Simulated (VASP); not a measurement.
# BeIn3Fe (I4mm) in VASP: single point with r2SCAN

Aim: the single point of BeIn3Fe with r2SCAN.

All numbers are computed with VASP 6.6.1; they aren't measurements. Logs are shortened: lines on timing, memory, paths and dates and some standing lists are left out, and cuts for length are marked.

## Step 1: The cell of the first run

Symmetry: I4mm, No. 107, tetragonal system. The conventional cell has a = 4.392 Å, b = 4.392 Å, c = 10.031 Å, α = 90.00°, β = 90.00°, γ = 90.00°. Be (site symmetry 4mm) has 13 In at 3.18 to 4.34 Å and 5 Fe at 3.37 to 3.51 Å and 4 Be at 4.39 Å within 4.4 Å. Fe (site symmetry 4mm) has 5 In at 2.31 to 2.39 Å within 3.1 Å. In (site symmetry 4mm) has 1 Fe at 2.31 Å and 4 In at 2.82 Å and 4 Be at 3.18 Å within 3.2 Å. Within 3.4 Å of In (site symmetry 2mm) lie 2 Fe at 2.39 Å and 6 In at 2.82 to 3.11 Å and 4 Be at 3.28 to 3.39 Å.

## Step 2: Single point, r2SCAN

POSCAR reads:

```
BeIn3Fe
1.0
    0.0000000000      4.3915940000      0.0000000000
    4.3915940000      0.0000000000      0.0000000000
    2.1957970000      2.1957970000     -5.0155300000
Be Fe In
1 1 3
Direct
    0.0000000000      0.0000000000      0.0000000000
    0.6636000000      0.6636000000      0.6728000000
    0.4330700000      0.4330700000      0.1338600000
    0.7568600000      0.2568600000      0.4862800000
    0.2568600000      0.7568600000      0.4862800000
```

INCAR.step1 reads:

```
ALGO = Normal
EDIFF = 1E-4
ENCUT = 520
GGA = PE
ISMEAR = 0
LASPH = True
LCHARG = False
LREAL = False
LWAVE = True
NBANDS = 32
NELM = 80
PREC = Accurate
SIGMA = 0.0324
```

INCAR.step2 reads:

```
ALGO = Normal
EDIFF = 1E-6
ENCUT = 520
ISIF = 2
ISMEAR = 0
ISTART = 1
LASPH = True
LCHARG = False
LMIXTAU = True
LREAL = False
LWAVE = False
METAGGA = R2SCAN
NBANDS = 32
NELM = 80
PREC = Accurate
SIGMA = 0.0324
```

KPOINTS reads:

```
k-points
0
Gamma
  8 8 8
```

Potentials or basis: VASP PAW PBE potentials, release 64 (Be, Fe, In_d).

Run with:

```bash
cat potpaw_PBE.64/Be/POTCAR potpaw_PBE.64/Fe/POTCAR potpaw_PBE.64/In_d/POTCAR > POTCAR
cp INCAR.step1 INCAR
mpirun -np 1 vasp_std > vasp.out
cp INCAR.step2 INCAR
mpirun -np 1 vasp_std > vasp.out
```

OUTCAR:

```text
EDIFF = 1E-6
   ENCUT = 520
   ISIF = 2
   ISMEAR = 0
   ISTART = 1
   LASPH = True
   LREAL = False
   METAGGA = R2SCAN
   NELM = 80
   PREC = Accurate

 ion  position               nearest neighbor table
   1  0.000  0.000  0.000-   3 3.18   3 3.18   3 3.18   3 3.18
   2  0.664  0.664  0.673-   3 2.31   4 2.39   5 2.39   4 2.39   5 2.39
   3  0.433  0.433  0.134-   2 2.31   5 2.82   4 2.82   4 2.82   5 2.82   1 3.18   1 3.18   1 3.18
                             1 3.18   4 3.92   5 3.92   5 3.92   4 3.92
   4  0.757  0.257  0.486-   2 2.39   2 2.39   3 2.82   3 2.82   5 3.11   5 3.11   5 3.11   5 3.11
                             3 3.92   3 3.92
   5  0.257  0.757  0.486-   2 2.39   2 2.39   3 2.82   3 2.82   4 3.11   4 3.11   4 3.11   4 3.11
                             3 3.92   3 3.92

  LATTYP: Found a body centered tetragonal cell.
 ALAT       =     4.3915940000
 C/A-ratio  =     2.2841501286

  Lattice vectors:

 A1 = (  -2.1957970000,   2.1957970000,   5.0155300000)
 A2 = (   2.1957970000,  -2.1957970000,   5.0155300000)
 A3 = (   2.1957970000,   2.1957970000,  -5.0155300000)

Analysis of symmetry for initial positions (statically):
=====================================================================
 Subroutine PRICEL returns:
 Original cell was already a primitive cell.

 Routine SETGRP: Setting up the symmetry group for a
 body centered tetragonal supercell.

 Subroutine GETGRP returns: Found  8 space group operations
 (whereof  8 operations were pure point group operations)
 out of a pool of 16 trial point group operations.

The static configuration has the point symmetry C_4v.

Analysis of symmetry for dynamics (positions and initial velocities):
=====================================================================
 Subroutine PRICEL returns:
 Original cell was already a primitive cell.

 Routine SETGRP: Setting up the symmetry group for a
 body centered tetragonal supercell.

 Subroutine GETGRP returns: Found  8 space group operations
 (whereof  8 operations were pure point group operations)
 out of a pool of 16 trial point group operations.

The dynamic configuration has the point symmetry C_4v.

 Subroutine INISYM returns: Found  8 space group operations
 (whereof  8 operations are pure point group operations),
 and found     1 'primitive' translations

----------------------------------------------------------------------------------------

                                     Primitive cell

  volume of cell :      96.7300

[... 98 lines left out ...]
   IBRION =     -1    ionic relax: 0-MD 1-quasi-New 2-CG
   NFREE  =      0    steps in history (QN), initial steepest desc. (CG)
   ISIF   =      2    stress and relaxation
   ISYM   =      2    0-nonsym 1-usesym 2-fastsym
   POTIM  = 0.5000    time-step for ionic-motion
   TEBEG  =    0.0;   TEEND  =   0.0 temperature during run
   PSTRESS=    0.0 pullay stress
   NELECT =      49.0000    total number of electrons
   NUPDOWN=      -1.0000    fix difference up-down
   EMIN   =  10.00;   EMAX   =-10.00  energy-range for DOS
   EFERMI =   0.00;   METHOD = LEGACY
   ISMEAR =     0;   SIGMA  =   0.03  broadening in eV -4-tet -1-fermi 0-gaus
   EFERMI_NEDOS =   21; number of points for ismear=-14 and -15
   IALGO  =     38    algorithm
   IMIX   =      4    mixing-type and parameters
     AMIX     =   0.40;   BMIX     =  1.00
     AMIX_MAG =   1.60;   BMIX_MAG =  1.00
  volume/ion in A,a.u.               =      19.35       130.55
  Fermi-wavevector in a.u.,A,eV,Ry     =   1.305028  2.466145 23.172052  1.703098
  Thomas-Fermi vector in A             =   2.435924
   LORBIT       =      0    0 simple, 1 ext, 2 COOP (PROOUT), +10 PAW based schemes
   METAGGA = R2SCAN    functional components
   LHFCALC =     F    Hartree Fock is set to
   AEXX    =    0.0000 exact exchange contribution
   IVDW    =     0    specifies the selected vdW correction
   LEPSILON=     F    determine dielectric tensor
   LRPA    =     F    only Hartree local field effects (RPA)
 non-spin polarized calculation
 Gauss-broadening in eV      SIGMA  =   0.03
  energy-cutoff  :      520.00
  volume of cell :       96.73
 maximum number of plane-waves:      2634
 NGX is ok and might be reduce to    36
   NGX = 17   NGY = 17   NGZ = 21

 number of electron      48.9999992 magnetization

 Free energy of the ion-electron system (eV)
  ---------------------------------------------------
  ext. energy  EPLUGINS =         0.00000000
  ---------------------------------------------------
  free energy    TOTEN  =       -80.63311423 eV

  energy without entropy =      -80.63035054  energy(sigma->0) =      -80.63173239

 E-fermi :   7.3970     XC(G=0): -11.4655

 val. band max:        7.3875121509   @ k =   0.5000   0.3750   0.0000
 cond. band min:       7.3979603213   @ k =   0.5000   0.3750   0.1250
 fundamental gap:      0.0104481704
 Fermi energy:         7.3970118949

 k-point     1 :       0.0000    0.0000    0.0000
  band No.  band energies     occupation
      1      -8.3207      2.00000
      2      -8.3141      2.00000
      3      -8.2787      2.00000
      4      -8.2787      2.00000
      5      -8.0883      2.00000
      6      -8.0354      2.00000
[... 829 lines left out ...]
     31      11.1515      0.00000
     32      13.6054      0.00000

 [... further k-points ...]

------------------------ aborting loop because EDIFF is reached ----------------------------------------

  FORCE on cell =-STRESS in cart. coord.  units (eV):
  Direction    XX          YY          ZZ          XY          YZ          ZX
  --------------------------------------------------------------------------------------
  -------------------------------------------------------------------------------------
  Total        7.7758637      7.7758637      7.7960272      0.0000000     -0.0000000      0.0000000
  in kB      128.7947101    128.7947101    129.1286847      0.0000000     -0.0000000      0.0000000
  external PRESSURE =     128.9060349 kB  Pullay stress =       0.0000000 kB

 VOLUME and BASIS-vectors are now :
 -----------------------------------------------------------------------------
  energy-cutoff  :      520.00
  volume of cell :       96.73
      direct lattice vectors                 reciprocal lattice vectors
     0.000000000  4.391594000  0.000000000     0.000000000  0.227707753  0.099690362
     4.391594000  0.000000000  0.000000000     0.227707753  0.000000000  0.099690362
     2.195797000  2.195797000 -5.015530000     0.000000000  0.000000000 -0.199380723

 POSITION                                       TOTAL-FORCE (eV/Angst)
 -----------------------------------------------------------------------------------
      0.00000      0.00000      0.00000         0.000000      0.000000      0.159921
      4.39159      4.39159     -3.37445         0.000000      0.000000     -0.010892
      2.19580      2.19580     -0.67138         0.000000      0.000000      0.851334
      2.19580      4.39159     -2.43895        -0.000000     -0.000000     -0.500181
      4.39159      2.19580     -2.43895        -0.000000     -0.000000     -0.500181
 -----------------------------------------------------------------------------------
    total drift:                                0.000006      0.000006      0.000433

  FREE ENERGIE OF THE ION-ELECTRON SYSTEM (eV)
  ---------------------------------------------------
  free  energy   TOTEN  =       -80.6331142348 eV

  energy  without entropy=      -80.6303505402  energy(sigma->0) =      -80.63173239
```

Run time: 6.5 min. Hardware: 1 thread of Intel Xeon Platinum 8488C (Sapphire Rapids), shared host; peak memory 0.37 GiB.

Results:

```
Free energy            : -80.6331 eV
Pressure               : 12.9 GPa
Largest force          : 0.851 eV/Å
Band gap on the k mesh : zero (an odd number of electrons rules out a gap without spin polarisation)
```

Forces in eV/Å, atoms in the order of the input:
```
Be   0.000  0.000  0.160
Fe   0.000  0.000 -0.011
In   0.000  0.000  0.851
In   0.000  0.000 -0.500
In   0.000  0.000 -0.500
```

Caveat: the cell stands under pressure; the PAW data sets were made with another functional, which shifts forces and pressure a little; spin-orbit coupling is left out, which moves the levels of the heavy elements; the run has no spin polarisation. Spin polarisation is off, so any magnetic state and its effect on volume and gap are missing.
